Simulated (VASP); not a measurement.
# Al2Cu (I4/mcm) in VASP: notebook

The runs below take Al2Cu through single point, with PBE.

Everything below comes from runs of VASP 6.6.1. Logs are shortened: lines on timing, memory, paths and dates and some standing lists are left out, and cuts for length are marked.

**1. The cell of the first run**

The structure is tetragonal, space group I4/mcm (No. 140). Conventional cell: a = 6.113 Å, b = 6.113 Å, c = 5.078 Å, α = 90.00°, β = 90.00°, γ = 90.00°. Al (site symmetry m2m) has 4 Cu at 2.63 Å and 11 Al at 2.74 to 3.25 Å within 3.5 Å. Within 3.4 Å of Cu (site symmetry 422) lie 2 Cu at 2.54 Å and 8 Al at 2.63 Å.

**2. Single point, PBE**

The input, INCAR:

```
SYSTEM = Al2Cu
  PREC = Accurate
  ENCUT = 520
  EDIFF = 1E-6
  ISMEAR = 0
  SIGMA = 0.15
  LREAL = .False.
  LASPH = .True.
  NELM = 80
  ALGO = Fast
  ISIF = 2
  LWAVE = .False.
  LCHARG = .True.
  GGA = PE
  LELF = .True.
  LVHAR = .True.
  NBANDS = 26
```

The input, KPOINTS:

```
Automatic mesh
0
Gamma
  10 10 10
  0 0 0
```

The input, POSCAR:

```
Al2Cu
1.0
   -3.0564000000      3.0564000000      2.5389500000
    3.0564000000     -3.0564000000      2.5389500000
    3.0564000000      3.0564000000     -2.5389500000
Al Cu
4 2
Direct
    0.1587211657      0.6587211657      0.8174423314
    0.6587211657      0.8412788343      0.5000000000
    0.8412788343      0.3412788343      0.1825576686
    0.3412788343      0.1587211657      0.5000000000
    0.7500000000      0.7500000000      0.0000000000
    0.2500000000      0.2500000000      0.0000000000
```

Potentials or basis: VASP PAW PBE potentials, release 64 (Al, Cu).

Command:

```
> cat potpaw_PBE.64/Al/POTCAR potpaw_PBE.64/Cu/POTCAR > POTCAR
> mpirun -np 1 vasp_std > vasp.out
```

OUTCAR:

```text
SYSTEM = Al2Cu
   PREC = Accurate
   ENCUT = 520
   EDIFF = 1E-6
   ISMEAR = 0
   LREAL = .False.
   LASPH = .True.
   NELM = 80
   ISIF = 2
   GGA = PE

 ion  position               nearest neighbor table
   1  0.159  0.659  0.817-   5 2.63   6 2.63   5 2.63   6 2.63   3 2.74   3 2.99   3 2.99   4 3.20
                             2 3.20   2 3.20   4 3.20   4 3.25   2 3.25   2 3.25   4 3.25
   2  0.659  0.841  0.500-   6 2.63   5 2.63   5 2.63   6 2.63   4 2.74   4 2.99   4 2.99   3 3.20
                             1 3.20   1 3.20   3 3.20   1 3.25   3 3.25   1 3.25   3 3.25
   3  0.841  0.341  0.183-   5 2.63   6 2.63   5 2.63   6 2.63   1 2.74   1 2.99   1 2.99   2 3.20
                             4 3.20   4 3.20   2 3.20   2 3.25   4 3.25   4 3.25   2 3.25
   4  0.341  0.159  0.500-   5 2.63   6 2.63   6 2.63   5 2.63   2 2.74   2 2.99   2 2.99   1 3.20
                             1 3.20   3 3.20   3 3.20   1 3.25   3 3.25   3 3.25   1 3.25
   5  0.750  0.750  0.000-   6 2.54   6 2.54   1 2.63   2 2.63   3 2.63   4 2.63   2 2.63   4 2.63
                             1 2.63   3 2.63
   6  0.250  0.250  0.000-   5 2.54   5 2.54   1 2.63   3 2.63   4 2.63   3 2.63   4 2.63   1 2.63
                             2 2.63   2 2.63

  LATTYP: Found a body centered tetragonal cell.
 ALAT       =     6.1128000000
 C/A-ratio  =     0.8306995158

  Lattice vectors:

 A1 = (  -3.0564000000,   3.0564000000,   2.5389500000)
 A2 = (   3.0564000000,  -3.0564000000,   2.5389500000)
 A3 = (   3.0564000000,   3.0564000000,  -2.5389500000)

Analysis of symmetry for initial positions (statically):
=====================================================================
 Subroutine PRICEL returns:
 Original cell was already a primitive cell.

 Routine SETGRP: Setting up the symmetry group for a
 body centered tetragonal supercell.

 Subroutine GETGRP returns: Found 16 space group operations
 (whereof  8 operations were pure point group operations)
 out of a pool of 16 trial point group operations.

The static configuration has the point symmetry C_4h.
 The point group associated with its full space group is D_4h.

Analysis of symmetry for dynamics (positions and initial velocities):
=====================================================================
 Subroutine PRICEL returns:
 Original cell was already a primitive cell.

 Routine SETGRP: Setting up the symmetry group for a
 body centered tetragonal supercell.

 Subroutine GETGRP returns: Found 16 space group operations
 (whereof  8 operations were pure point group operations)
 out of a pool of 16 trial point group operations.

The dynamic configuration has the point symmetry C_4h.
 The point group associated with its full space group is D_4h.

 Subroutine INISYM returns: Found 16 space group operations
 (whereof  8 operations are pure point group operations),
 and found     1 'primitive' translations

----------------------------------------------------------------------------------------

                                     Primitive cell

  volume of cell :      94.8712

  direct lattice vectors                    reciprocal lattice vectors
    -3.056400000  3.056400000  2.538950000     0.000000000  0.163591153  0.196931803
     3.056400000 -3.056400000  2.538950000     0.163591153  0.000000000  0.196931803
     3.056400000  3.056400000 -2.538950000     0.163591153  0.163591153  0.000000000

  length of vectors
     5.012926194  5.012926194  5.012926194     0.256016015  0.256016015  0.231352827

  position of ions in fractional coordinates (direct lattice)
     0.158721166  0.658721166  0.817442331
     0.658721166  0.841278834  0.500000000
     0.841278834  0.341278834  0.182557669
     0.341278834  0.158721166  0.500000000
     0.750000000  0.750000000  0.000000000
     0.250000000  0.250000000  0.000000000

  ion indices of the primitive-cell ions
   primitive index   ion index
                 1           1
                 2           2
                 3           3
                 4           4
                 5           5
                 6           6

----------------------------------------------------------------------------------------

 KPOINTS: Automatic mesh

Automatic generation of k-mesh.
 Grid dimensions read from file:
 generate k-points for:   10   10   10

 Generating k-lattice:

  Cartesian coordinates                     Fractional coordinates (reciprocal lattice)
     0.000000000  0.016359115  0.019693180     0.100000000  0.000000000  0.000000000
     0.016359115  0.000000000  0.019693180     0.000000000  0.100000000  0.000000000
     0.016359115  0.016359115  0.000000000     0.000000000  0.000000000  0.100000000

  Length of vectors
     0.025601602  0.025601602  0.023135283

  Shift w.r.t. Gamma in fractional coordinates (k-lattice)
     0.000000000  0.000000000  0.000000000

 Subroutine IBZKPT returns following result:
 ===========================================

 Found    102 irreducible k-points:

 Following reciprocal coordinates:
            Coordinates               Weight
  0.000000  0.000000  0.000000      1.000000
  0.100000 -0.000000  0.000000      8.000000
  0.200000 -0.000000  0.000000      8.000000
  0.300000 -0.000000  0.000000      8.000000
  0.400000 -0.000000  0.000000      8.000000
  0.500000 -0.000000  0.000000      4.000000
[... 16 lines left out ...]
  0.300000  0.300000  0.000000      8.000000
  0.400000  0.300000  0.000000     16.000000
 [... further k-points ...]
   k-points           NKPTS =    102   k-points in BZ     NKDIM =    102   number of bands    NBANDS=     26
   number of dos      NEDOS =    301   number of ions     NIONS =      6
   total plane-waves  NPLWV =  64000
   dimension x,y,z NGX =    40 NGY =   40 NGZ =   40
   dimension x,y,z NGXF=    80 NGYF=   80 NGZF=   80
   ions per type =               4   2
   NGX,Y,Z   is equivalent  to a cutoff of  13.27, 13.27, 13.27 a.u.
   NGXF,Y,Z  is equivalent  to a cutoff of  26.53, 26.53, 26.53 a.u.
 SYSTEM =  Al2Cu
   PREC   = accura    normal or accurate (medium, high low for compatibility)
   ISTART =      0    job   : 0-new  1-cont  2-samecut
   ICHARG =      2    charge: 1-file 2-atom 10-const
   ISPIN  =      1    spin polarized calculation?
   LNONCOLLINEAR =      F non collinear calculations
   LSORBIT =      F    spin-orbit coupling
   LASPH  =      T    aspherical Exc in radial PAW
   ENCUT  =  520.0 eV  38.22 Ry    6.18 a.u.   9.32  9.32  9.32*2*pi/ulx,y,z
   NELM   =     80;   NELMIN=  2; NELMDL= -5     # of ELM steps
   EDIFF  = 0.1E-05   stopping-criterion for ELM
   LREAL  =      F    real-space projection
   EDIFFG = 0.1E-04   stopping-criterion for IOM
   NSW    =      0    number of steps for IOM
   IBRION =     -1    ionic relax: 0-MD 1-quasi-New 2-CG
   NFREE  =      0    steps in history (QN), initial steepest desc. (CG)
   ISIF   =      2    stress and relaxation
   ISYM   =      2    0-nonsym 1-usesym 2-fastsym
   POTIM  = 0.5000    time-step for ionic-motion
   TEBEG  =    0.0;   TEEND  =   0.0 temperature during run
   PSTRESS=    0.0 pullay stress
   NELECT =      34.0000    total number of electrons
   NUPDOWN=      -1.0000    fix difference up-down
   EMIN   =  10.00;   EMAX   =-10.00  energy-range for DOS
   EFERMI =   0.00;   METHOD = LEGACY
   ISMEAR =     0;   SIGMA  =   0.15  broadening in eV -4-tet -1-fermi 0-gaus
   EFERMI_NEDOS =   21; number of points for ismear=-14 and -15
   IALGO  =     68    algorithm
   IMIX   =      4    mixing-type and parameters
     AMIX     =   0.40;   BMIX     =  1.00
     AMIX_MAG =   1.60;   BMIX_MAG =  1.00
  volume/ion in A,a.u.               =      15.81       106.70
  Fermi-wavevector in a.u.,A,eV,Ry     =   1.162848  2.197464 18.398009  1.352216
  Thomas-Fermi vector in A             =   2.299404
   LORBIT       =      0    0 simple, 1 ext, 2 COOP (PROOUT), +10 PAW based schemes
   GGA     = PE    functional components
   LHFCALC =     F    Hartree Fock is set to
   AEXX    =    0.0000 exact exchange contribution
   IVDW    =     0    specifies the selected vdW correction
   LEPSILON=     F    determine dielectric tensor
   LRPA    =     F    only Hartree local field effects (RPA)
 non-spin polarized calculation
 RMM-DIIS sequential band-by-band and
 Gauss-broadening in eV      SIGMA  =   0.15
  energy-cutoff  :      520.00
  volume of cell :       94.87
 maximum number of plane-waves:      2580
 NGX is ok and might be reduce to    40

 number of electron      34.0000019 magnetization

 Free energy of the ion-electron system (eV)
  ---------------------------------------------------
  ext. energy  EPLUGINS =         0.00000000
  ---------------------------------------------------
  free energy    TOTEN  =       -23.29404623 eV

  energy without entropy =      -23.27222499  energy(sigma->0) =      -23.28313561

 E-fermi :   7.2768     XC(G=0): -10.6105

 val. band max:        7.2691566818   @ k =   0.2000   0.2000   0.2000
 cond. band min:       7.2843771070   @ k =  -0.1000   0.3000   0.1000
 fundamental gap:      0.0152204252
 Fermi energy:         7.2768245586

 k-point     1 :       0.0000    0.0000    0.0000
  band No.  band energies     occupation
      1      -2.9973      2.00000
      2       2.3430      2.00000
      3       2.5076      2.00000
      4       2.5076      2.00000
      5       2.6422      2.00000
      6       3.3924      2.00000
[... 18 lines left out ...]
     25      12.7009      0.00000
     26      13.2033      0.00000

 k-point     2 :       0.1000   -0.0000    0.0000
  band No.  band energies     occupation
      1      -2.8986      2.00000
      2       2.3306      2.00000
      3       2.4751      2.00000
      4       2.4997      2.00000
      5       2.6575      2.00000
      6       3.3766      2.00000
[... 18 lines left out ...]
     25      12.8082      0.00000
     26      13.4075      0.00000

 k-point     3 :       0.2000   -0.0000    0.0000
  band No.  band energies     occupation
      1      -2.6036      2.00000
      2       2.2370      2.00000
      3       2.3022      2.00000
      4       2.4751      2.00000
      5       2.6936      2.00000
      6       3.2574      2.00000
[... 18 lines left out ...]
     25      13.1263      0.00000
     26      13.5597      0.00000

 k-point     4 :       0.3000   -0.0000    0.0000
  band No.  band energies     occupation
      1      -2.1154      2.00000
      2       1.4554      2.00000
      3       2.2766      2.00000
      4       2.4312      2.00000
      5       2.7226      2.00000
      6       3.1809      2.00000
[... 18 lines left out ...]
     25      13.5404      0.00000
     26      13.6445      0.00000

 k-point     5 :       0.4000   -0.0000    0.0000
  band No.  band energies     occupation
      1      -1.4403      2.00000
      2       0.4046      2.00000
      3       2.2772      2.00000
      4       2.3716      2.00000
      5       2.7418      2.00000
      6       2.9739      2.00000
[... 18 lines left out ...]
     25      13.0316      0.00000
     26      13.7505      0.00000

 k-point     6 :       0.5000   -0.0000    0.0000
  band No.  band energies     occupation
      1      -0.5907      2.00000
      2      -0.5907      2.00000
      3       2.3126      2.00000
      4       2.3126      2.00000
      5       2.8127      2.00000
      6       2.8127      2.00000
[... 427 lines left out ...]
 k-point    21 :      -0.3000    0.2000    0.0000
  band No.  band energies     occupation
      1      -2.4189      2.00000
      2       1.2730      2.00000
      3       2.3120      2.00000
      4       2.6245      2.00000
      5       2.6534      2.00000
      6       3.1945      2.00000
[... 18 lines left out ...]
     25      11.2053      0.00000
     26      15.2085      0.00000

 k-point    22 :      -0.2000    0.2000    0.0000
  band No.  band energies     occupation
      1      -2.6765      2.00000
      2       1.6498      2.00000
      3       2.4204      2.00000
      4       2.6100      2.00000
      5       2.6186      2.00000
      6       3.2633      2.00000
[... 18 lines left out ...]
     25      10.8281      0.00000
     26      15.7266      0.00000

 k-point    23 :       0.3000    0.3000    0.0000
  band No.  band energies     occupation
      1      -0.2521      2.00000
      2       0.1342      2.00000
      3       0.1682      2.00000
      4       2.2302      2.00000
      5       3.0389      2.00000
      6       3.0803      2.00000
[... 18 lines left out ...]
     25      13.0606      0.00000
     26      13.6614      0.00000

 k-point    24 :       0.4000    0.3000    0.0000
  band No.  band energies     occupation
      1      -0.7173      2.00000
      2       0.0380      2.00000
      3       0.6849      2.00000
      4       2.3216      2.00000
      5       2.9235      2.00000
      6       3.0548      2.00000
[... 18 lines left out ...]
     25      14.0938      0.00000
     26      14.3718      0.00000

 [... further k-points ...]

------------------------ aborting loop because EDIFF is reached ----------------------------------------

  FORCE on cell =-STRESS in cart. coord.  units (eV):
  Direction    XX          YY          ZZ          XY          YZ          ZX
  --------------------------------------------------------------------------------------
  -------------------------------------------------------------------------------------
  Total       -2.3638582     -2.3638582     -3.9994351      0.0000000      0.0000000      0.0000000
  in kB      -39.9206388    -39.9206388    -67.5421239      0.0000000      0.0000000      0.0000000
  external PRESSURE =     -49.1278005 kB  Pullay stress =       0.0000000 kB

 VOLUME and BASIS-vectors are now :
 -----------------------------------------------------------------------------
  energy-cutoff  :      520.00
  volume of cell :       94.87
      direct lattice vectors                 reciprocal lattice vectors
    -3.056400000  3.056400000  2.538950000     0.000000000  0.163591153  0.196931803
     3.056400000 -3.056400000  2.538950000     0.163591153  0.000000000  0.196931803
     3.056400000  3.056400000 -2.538950000     0.163591153  0.163591153  0.000000000

 POSITION                                       TOTAL-FORCE (eV/Angst)
 -----------------------------------------------------------------------------------
      4.02663      0.97023      0.00000         0.060009      0.060009      0.000000
      2.08617      0.97023      2.53895        -0.060009      0.060009      0.000000
     -0.97023      2.08617      2.53895        -0.060009     -0.060009     -0.000000
      0.97023      2.08617      0.00000         0.060009     -0.060009      0.000000
      0.00000      0.00000      3.80842        -0.000000     -0.000000      0.000000
      0.00000      0.00000      1.26947        -0.000000      0.000000      0.000000
 -----------------------------------------------------------------------------------
    total drift:                               -0.000000     -0.000000      0.000000

  FREE ENERGIE OF THE ION-ELECTRON SYSTEM (eV)
  ---------------------------------------------------
  free  energy   TOTEN  =       -23.2940462307 eV

  energy  without entropy=      -23.2722249861  energy(sigma->0) =      -23.28313561
```

Wall time 8.2 min (1 thread of Intel Xeon 6975P-C (Granite Rapids), shared host); peak memory 0.38 GiB.

What came out:

- Free energy: -23.2940 eV
- Pressure: -4.9 GPa
- Largest force: 0.085 eV/Å
- Band gap on the k mesh: zero (bands 17 and 18 overlap by 3.89 eV)

Forces in eV/Å, atoms in the order of the input:
```
Al   0.060  0.060  0.000
Al  -0.060  0.060  0.000
Al  -0.060 -0.060  0.000
Al   0.060 -0.060  0.000
Cu   0.000  0.000  0.000
Cu   0.000  0.000  0.000
```

Caveat: the cell stands under tension.

**3. Single point, PBE**

The input, INCAR:

```
SYSTEM = Al2Cu
ALGO     = Fast           ! electronic algorithm
EDIFF    = 1E-6           ! SCF threshold, eV
ENCUT    = 520            ! plane-wave cutoff, eV
GGA      = PE             ! functional
ISIF     = 2              ! what is computed and relaxed
ISMEAR   = 0              ! smearing method
LASPH    = .TRUE.         ! aspherical terms in the spheres
LCHARG   = .FALSE.        ! write CHGCAR
LREAL    = .FALSE.        ! projectors in reciprocal space
LWAVE    = .FALSE.        ! write WAVECAR
NBANDS   = 26             ! bands
NELM     = 60             ! most SCF steps
PREC     = Accurate       ! precision mode
SIGMA    = 0.15           ! smearing width, eV
```

The input, KPOINTS:

```
k-points
0
G
  10 10 10
  0 0 0
```

Changes to POSCAR since step 2:

```diff
@@ -2,5 +2,5 @@
 1.0
-   -3.0564000000      3.0564000000      2.5389500000
-    3.0564000000     -3.0564000000      2.5389500000
-    3.0564000000      3.0564000000     -2.5389500000
+   -3.1169500000      3.1169500000      2.4412820339
+    3.1169500000     -3.1169500000      2.4412820339
+    3.1169500000      3.1169500000     -2.4412820339
 Al Cu
```

Potentials or basis: VASP PAW PBE potentials, release 64 (Al, Cu).

Command:

```
> cat potpaw_PBE.64/Al/POTCAR potpaw_PBE.64/Cu/POTCAR > POTCAR
> mpirun -np 1 vasp_std > vasp.out
```

Wall time 8.7 min (1 thread of AMD EPYC 7R43 (Zen 3), shared host); peak memory 0.34 GiB.

The run converged. Its results:

| Item | Value |
| --- | --- |
| Free energy | -23.2907 eV |
| Pressure | -5.0 GPa |
| Largest force | 0.043 eV/Å |
| Band gap on the k mesh | zero (bands 17 and 18 overlap by 4.42 eV) |

Forces on the atoms (eV/Å):
```
Al  -0.030 -0.030  0.000
Al   0.030 -0.030  0.000
Al   0.030  0.030  0.000
Al  -0.030  0.030  0.000
Cu   0.000  0.000  0.000
Cu   0.000  0.000  0.000
```

Stress tensor (GPa, compression positive):
```
-6.17  0.00  0.00
 0.00 -6.17  0.00
 0.00  0.00 -2.75
```

Levels at points of the mesh, in eV from the Fermi level:
```
           k point  band 15  band 16  band 17  band 18  band 19  band 20
(0.00, 0.00, 0.00)    -1.09    -1.03    -1.03    -0.92    -0.40     0.13
(0.50, 0.00, 0.00)    -2.54    -2.54     0.10     0.10     3.64     3.64
(0.50, 0.50, 0.00)    -1.49    -1.34    -0.99    -0.56     0.49     0.90
(0.50, 0.50, 0.50)    -3.03    -1.70     2.57     2.95     2.95     3.09
```

Caveat: the cell stands under tension.

The gap in the log of VASP goes by the Fermi energy; the results here count the filled bands.